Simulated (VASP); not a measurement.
# Ta4O (P6/mmm) in VASP: single point with PBE

Aim: the single point of Ta4O with PBE.

All numbers are computed with VASP 6.6.1; they aren't measurements. Logs are shortened: lines on timing, memory, paths and dates and some standing lists are left out, and cuts for length are marked.

### Step 1. The cell of the first run

It takes space group P6/mmm (No. 191, hexagonal). Conventional cell: a = 5.373 Å, b = 5.373 Å, c = 3.784 Å, α = 90.00°, β = 90.00°, γ = 120.00°. Ta (site symmetry mmm) has 8 Ta at 2.69 to 3.29 Å and 2 O at 2.69 Å within 3.5 Å. Within 3.5 Å of Ta (site symmetry mmm) lie 8 Ta at 2.69 to 3.29 Å and 2 O at 2.69 Å. Ta (site symmetry 6/mmm) has 2 O at 1.89 Å within 2.5 Å. O (site symmetry 6/mmm) has 2 Ta at 1.89 Å within 2.5 Å.

### Step 2. Single point, PBE

INCAR reads:

```
SYSTEM = Ta4O
PREC = Accurate
ENCUT = 520
EDIFF = 1E-7
ISMEAR = 0
SIGMA = 0.2
LREAL = .False.
LASPH = .True.
NELM = 60
ALGO = Normal
ISIF = 2
LWAVE = .False.
LCHARG = .False.
GGA = PE
NBANDS = 61
```

KPOINTS reads:

```
Automatic mesh
0
Gamma
  6 4 4
  0 0 0
```

POSCAR reads:

```
Ta4O
1.0
    0.0000000000      0.0000000000     -3.7840824420
    2.6866391371     -4.6533954871      0.0000000000
   -8.0599174113     -4.6533954870      0.0000000000
Ta O
8 2
Direct
    0.5000000000      0.2500000000      0.7500000000
    0.5000000000      0.7500000000      0.2500000000
    0.5000000000      0.0000000000      0.5000000000
    0.5000000000      0.5000000000      1.0000000000
    0.5000000000      0.7500000000      0.7500000000
    0.5000000000      0.2500000000      0.2500000000
    1.0000000000      0.5000000000      0.5000000000
    0.0000000000      0.0000000000      0.0000000000
    0.5000000000      1.0000000000      1.0000000000
    0.5000000000      0.5000000000      0.5000000000
```

Potentials or basis: VASP PAW PBE potentials, release 64 (Ta_pv, O).

On the command line:

```console
cat potpaw_PBE.64/Ta_pv/POTCAR potpaw_PBE.64/O/POTCAR > POTCAR
mpirun -np 1 vasp_std > vasp.out
```

OUTCAR:

```text
SYSTEM = Ta4O
   PREC = Accurate
   ENCUT = 520
   EDIFF = 1E-7
   ISMEAR = 0
   LREAL = .False.
   LASPH = .True.
   NELM = 60
   ISIF = 2
   GGA = PE

 ion  position               nearest neighbor table
   1  0.500  0.250  0.750-   3 2.69   4 2.69   9 2.69  10 2.69   5 2.69   5 2.69   8 3.29   7 3.29
                             7 3.29   8 3.29
   2  0.500  0.750  0.250-   3 2.69   4 2.69   9 2.69  10 2.69   6 2.69   6 2.69   8 3.29   7 3.29
                             7 3.29   8 3.29
   3  0.500  0.000  0.500-   1 2.69   2 2.69   5 2.69   6 2.69  10 2.69  10 2.69   7 3.29   7 3.29
                             7 3.29   7 3.29
   4  0.500  0.500  0.000-   1 2.69   2 2.69   5 2.69   6 2.69   9 2.69   9 2.69   8 3.29   8 3.29
                             8 3.29   8 3.29
   5  0.500  0.750  0.750-   9 2.69  10 2.69   3 2.69   4 2.69   1 2.69   1 2.69   8 3.29   7 3.29
                             7 3.29   8 3.29
   6  0.500  0.250  0.250-   9 2.69  10 2.69   3 2.69   4 2.69   2 2.69   2 2.69   8 3.29   7 3.29
                             7 3.29   8 3.29
   7  0.000  0.500  0.500-  10 1.89  10 1.89   5 3.29   5 3.29   6 3.29   6 3.29   2 3.29   2 3.29
                             1 3.29   1 3.29   3 3.29   3 3.29   3 3.29   3 3.29
   8  0.000  0.000  0.000-   9 1.89   9 1.89   5 3.29   5 3.29   6 3.29   6 3.29   2 3.29   2 3.29
                             1 3.29   1 3.29   4 3.29   4 3.29   4 3.29   4 3.29
   9  0.500  0.000  0.000-   8 1.89   8 1.89   5 2.69   6 2.69   1 2.69   2 2.69   4 2.69   4 2.69

  10  0.500  0.500  0.500-   7 1.89   7 1.89   5 2.69   6 2.69   1 2.69   2 2.69   3 2.69   3 2.69

  LATTYP: Found a simple orthorhombic cell.
 ALAT       =     3.7840824420
 B/A-ratio  =     1.4199686071
 C/A-ratio  =     2.4594577726

  Lattice vectors:

 A1 = (   0.0000000000,   0.0000000000,  -3.7840824420)
 A2 = (   2.6866391371,  -4.6533954871,   0.0000000000)
 A3 = (  -8.0599174113,  -4.6533954870,   0.0000000000)

Analysis of symmetry for initial positions (statically):
=====================================================================
 Subroutine PRICEL returns following result:

  LATTYP: Found a hexagonal cell.
 ALAT       =     5.3732782742
 C/A-ratio  =     0.7042409213

  Lattice vectors:

 A1 = (  -2.6866391371,   4.6533954871,   0.0000000000)
 A2 = (   5.3732782742,  -0.0000000001,   0.0000000000)
 A3 = (   0.0000000000,   0.0000000000,  -3.7840824420)

   2 primitive cells build up your supercell.

 Routine SETGRP: Setting up the symmetry group for a
 simple orthorhombic supercell.

 Subroutine GETGRP returns: Found  8 space group operations
 (whereof  8 operations were pure point group operations)
 out of a pool of  8 trial point group operations.

The static configuration has the point symmetry D_2h.

Analysis of symmetry for dynamics (positions and initial velocities):
=====================================================================
 Subroutine PRICEL returns following result:

  LATTYP: Found a hexagonal cell.
 ALAT       =     5.3732782742
 C/A-ratio  =     0.7042409213

  Lattice vectors:

 A1 = (  -2.6866391371,   4.6533954871,   0.0000000000)
 A2 = (   5.3732782742,  -0.0000000001,   0.0000000000)
 A3 = (   0.0000000000,   0.0000000000,  -3.7840824420)

   2 primitive cells build up your supercell.

 Routine SETGRP: Setting up the symmetry group for a
 simple orthorhombic supercell.

 Subroutine GETGRP returns: Found  8 space group operations
 (whereof  8 operations were pure point group operations)
 out of a pool of  8 trial point group operations.

The dynamic configuration has the point symmetry D_2h.

 Subroutine INISYM returns: Found  8 space group operations
 (whereof  8 operations are pure point group operations),
 and found     2 'primitive' translations

----------------------------------------------------------------------------------------

                                     Primitive cell

  volume of cell :      94.6172

  direct lattice vectors                    reciprocal lattice vectors
    -2.686639137  4.653395487  0.000000000     0.000000000  0.214896843  0.000000000
     5.373278274 -0.000000000  0.000000000     0.186106125  0.107448422  0.000000000
     0.000000000  0.000000000 -3.784082442     0.000000000  0.000000000 -0.264264856

  length of vectors
     5.373278274  5.373278274  3.784082442     0.214896843  0.214896843  0.264264856

  position of ions in fractional coordinates (direct lattice)
     0.000000000  0.500000000  0.500000000
     0.500000000  0.000000000  0.500000000
     0.500000000  0.500000000  0.500000000
     0.000000000  0.000000000  0.000000000
     0.000000000  0.000000000  0.500000000

  ion indices of the primitive-cell ions
   primitive index   ion index
                 1           1
                 2           3
                 3           5
                 4           7
                 5           9

----------------------------------------------------------------------------------------

 KPOINTS: Automatic mesh

Automatic generation of k-mesh.
 Grid dimensions read from file:
 generate k-points for:    6    4    4

 Generating k-lattice:

  Cartesian coordinates                     Fractional coordinates (reciprocal lattice)
     0.000000000  0.000000000 -0.044044143     0.166666667  0.000000000  0.000000000
     0.023263266 -0.040293158  0.000000000     0.000000000  0.250000000  0.000000000
    -0.023263266 -0.013431053  0.000000000     0.000000000  0.000000000  0.250000000

  Length of vectors
     0.044044143  0.046526531  0.026862105

  Shift w.r.t. Gamma in fractional coordinates (k-lattice)
     0.000000000  0.000000000  0.000000000

 Subroutine IBZKPT returns following result:
 ===========================================

 Found     36 irreducible k-points:

 Following reciprocal coordinates:
            Coordinates               Weight
  0.000000  0.000000  0.000000      1.000000
  0.166667  0.000000  0.000000      2.000000
  0.333333  0.000000  0.000000      2.000000
  0.500000  0.000000  0.000000      1.000000
  0.000000  0.250000  0.000000      2.000000
  0.166667  0.250000  0.000000      4.000000
[... 16 lines left out ...]
  0.333333  0.500000  0.250000      4.000000
  0.500000  0.500000  0.250000      2.000000
 [... further k-points ...]
   k-points           NKPTS =     36   k-points in BZ     NKDIM =     36   number of bands    NBANDS=     61
   number of dos      NEDOS =    301   number of ions     NIONS =     10
   total plane-waves  NPLWV =  78400
   dimension x,y,z NGX =    28 NGY =   40 NGZ =   70
   dimension x,y,z NGXF=    56 NGYF=   80 NGZF=  140
   ions per type =               8   2
   NGX,Y,Z   is equivalent  to a cutoff of  12.30, 12.38, 12.50 a.u.
   NGXF,Y,Z  is equivalent  to a cutoff of  24.60, 24.75, 25.01 a.u.
 SYSTEM =  Ta4O
   PREC   = accura    normal or accurate (medium, high low for compatibility)
   ISTART =      0    job   : 0-new  1-cont  2-samecut
   ICHARG =      2    charge: 1-file 2-atom 10-const
   ISPIN  =      1    spin polarized calculation?
   LNONCOLLINEAR =      F non collinear calculations
   LSORBIT =      F    spin-orbit coupling
   LASPH  =      T    aspherical Exc in radial PAW
   ENCUT  =  520.0 eV  38.22 Ry    6.18 a.u.   7.04  9.99 17.30*2*pi/ulx,y,z
   NELM   =     60;   NELMIN=  2; NELMDL= -5     # of ELM steps
   EDIFF  = 0.1E-06   stopping-criterion for ELM
   LREAL  =      F    real-space projection
   EDIFFG = 0.1E-05   stopping-criterion for IOM
   NSW    =      0    number of steps for IOM
   IBRION =     -1    ionic relax: 0-MD 1-quasi-New 2-CG
   NFREE  =      0    steps in history (QN), initial steepest desc. (CG)
   ISIF   =      2    stress and relaxation
   ISYM   =      2    0-nonsym 1-usesym 2-fastsym
   POTIM  = 0.5000    time-step for ionic-motion
   TEBEG  =    0.0;   TEEND  =   0.0 temperature during run
   PSTRESS=    0.0 pullay stress
   NELECT =     100.0000    total number of electrons
   NUPDOWN=      -1.0000    fix difference up-down
   EMIN   =  10.00;   EMAX   =-10.00  energy-range for DOS
   EFERMI =   0.00;   METHOD = LEGACY
   ISMEAR =     0;   SIGMA  =   0.20  broadening in eV -4-tet -1-fermi 0-gaus
   EFERMI_NEDOS =   21; number of points for ismear=-14 and -15
   IALGO  =     38    algorithm
   IMIX   =      4    mixing-type and parameters
     AMIX     =   0.40;   BMIX     =  1.00
     AMIX_MAG =   1.60;   BMIX_MAG =  1.00
  volume/ion in A,a.u.               =      18.92       127.70
  Fermi-wavevector in a.u.,A,eV,Ry     =   1.323554  2.501154 23.834607  1.751794
  Thomas-Fermi vector in A             =   2.453153
   LORBIT       =      0    0 simple, 1 ext, 2 COOP (PROOUT), +10 PAW based schemes
   GGA     = PE    functional components
   LHFCALC =     F    Hartree Fock is set to
   AEXX    =    0.0000 exact exchange contribution
   IVDW    =     0    specifies the selected vdW correction
   LEPSILON=     F    determine dielectric tensor
   LRPA    =     F    only Hartree local field effects (RPA)
 non-spin polarized calculation
 Gauss-broadening in eV      SIGMA  =   0.20
  energy-cutoff  :      520.00
  volume of cell :      189.23
 maximum number of plane-waves:      5136
   NGX = 15   NGY = 19   NGZ = 35

 number of electron     100.0000000 magnetization

 number of electron      99.9999977 magnetization

 Free energy of the ion-electron system (eV)
  ---------------------------------------------------
  ext. energy  EPLUGINS =         0.00000000
  ---------------------------------------------------
  free energy    TOTEN  =       -99.18436396 eV

  energy without entropy =      -98.97034772  energy(sigma->0) =      -99.07735584

 E-fermi :   4.6567     XC(G=0): -11.5067

 val. band max:        4.6539543897   @ k =   0.3333   0.2500   0.0000
 cond. band min:       4.6675650835   @ k =   0.3333   0.2500   0.2500
 fundamental gap:      0.0136106938
 Fermi energy:         4.6567085376

 k-point     1 :       0.0000    0.0000    0.0000
  band No.  band energies     occupation
      1     -30.7915      2.00000
      2     -30.7852      2.00000
      3     -30.6994      2.00000
      4     -30.3907      2.00000
      5     -30.3609      2.00000
      6     -30.3606      2.00000
[... 1525 lines left out ...]
     60       7.0307      0.00000
     61       7.2072      0.00000

 [... further k-points ...]

------------------------ aborting loop because EDIFF is reached ----------------------------------------

  FORCE on cell =-STRESS in cart. coord.  units (eV):
  Direction    XX          YY          ZZ          XY          YZ          ZX
  --------------------------------------------------------------------------------------
  -------------------------------------------------------------------------------------
  Total        0.4670621      0.6047328      0.9151626     -0.1192263      0.0000000     -0.0000000
  in kB        3.9544432      5.1200503      7.7483451     -1.0094453      0.0000000     -0.0000000
  external PRESSURE =       5.6076129 kB  Pullay stress =       0.0000000 kB

 VOLUME and BASIS-vectors are now :
 -----------------------------------------------------------------------------
  energy-cutoff  :      520.00
  volume of cell :      189.23
      direct lattice vectors                 reciprocal lattice vectors
     0.000000000  0.000000000 -3.784082442     0.000000000  0.000000000 -0.264264856
     2.686639137 -4.653395487  0.000000000     0.093053063 -0.161172632  0.000000000
    -8.059917411 -4.653395487  0.000000000    -0.093053063 -0.053724211  0.000000000

 POSITION                                       TOTAL-FORCE (eV/Angst)
 -----------------------------------------------------------------------------------
     -5.37328     -4.65340     -1.89204         0.000000     -0.000000     -0.000000
     -0.00000     -4.65340     -1.89204        -0.000000      0.000000     -0.000000
     -4.02996     -2.32670     -1.89204         0.000000     -0.000000     -0.000000
      1.34332     -2.32670     -1.89204         0.000000      0.000000     -0.000000
     -4.02996     -6.98009     -1.89204         0.000000     -0.000000      0.000000
     -1.34332     -2.32670     -1.89204        -0.000000     -0.000000      0.000000
     -2.68664     -4.65340      0.00000         0.000000      0.000000     -0.000000
      0.00000      0.00000      0.00000         0.000000      0.000000     -0.000000
      0.00000      0.00000     -1.89204        -0.000000      0.000000     -0.000000
     -2.68664     -4.65340     -1.89204        -0.000000      0.000000     -0.000000
 -----------------------------------------------------------------------------------
    total drift:                                0.000000      0.000000     -0.000000

  FREE ENERGIE OF THE ION-ELECTRON SYSTEM (eV)
  ---------------------------------------------------
  free  energy   TOTEN  =       -99.1843639624 eV

  energy  without entropy=      -98.9703477193  energy(sigma->0) =      -99.07735584
```

Run time: 6.9 min. Hardware: 1 thread of Intel Xeon Platinum 8259CL at 2.50GHz (Skylake/Cascade Lake), shared host; peak memory 0.45 GiB.

What came out:

```yaml
Free_energy: -99.1844 eV
Pressure: 0.6 GPa
Band_gap_on_the_k_mesh: zero (bands 50 and 51 overlap by 0.99 eV)
```

Levels at points of the mesh, in eV from the Fermi level:
```csv
k point,band 46,band 47,band 48,band 49,band 50,band 51,band 52,band 53,band 54,band 55
"(0.00, 0.00, 0.00)",-0.95,-0.93,-0.74,-0.70,-0.69,-0.64,-0.30,0.02,0.51,0.59
"(0.50, 0.00, 0.00)",-0.92,-0.80,-0.57,-0.03,-0.03,0.35,0.43,1.22,1.47,1.63
"(0.00, 0.50, 0.00)",-0.93,-0.76,-0.76,-0.55,-0.55,-0.16,-0.16,0.60,0.60,0.68
"(0.50, 0.50, 0.00)",-0.68,0.03,0.03,0.05,0.05,0.45,0.45,1.31,1.31,1.78
"(0.00, 0.00, 0.50)",-1.25,-1.20,-1.20,-0.72,-0.72,-0.29,-0.29,1.06,1.06,1.55
"(0.50, 0.00, 0.50)",-1.66,-0.87,-0.87,-0.34,-0.34,0.47,0.47,1.93,1.93,2.27
"(0.00, 0.50, 0.50)",-0.93,-0.74,-0.74,-0.63,-0.63,-0.29,-0.29,0.02,0.02,0.52
"(0.50, 0.50, 0.50)",-0.80,-0.56,-0.56,0.35,0.35,0.43,0.43,1.22,1.22,1.48
```

Caveat: spin-orbit coupling is left out, which moves the levels of the heavy elements.
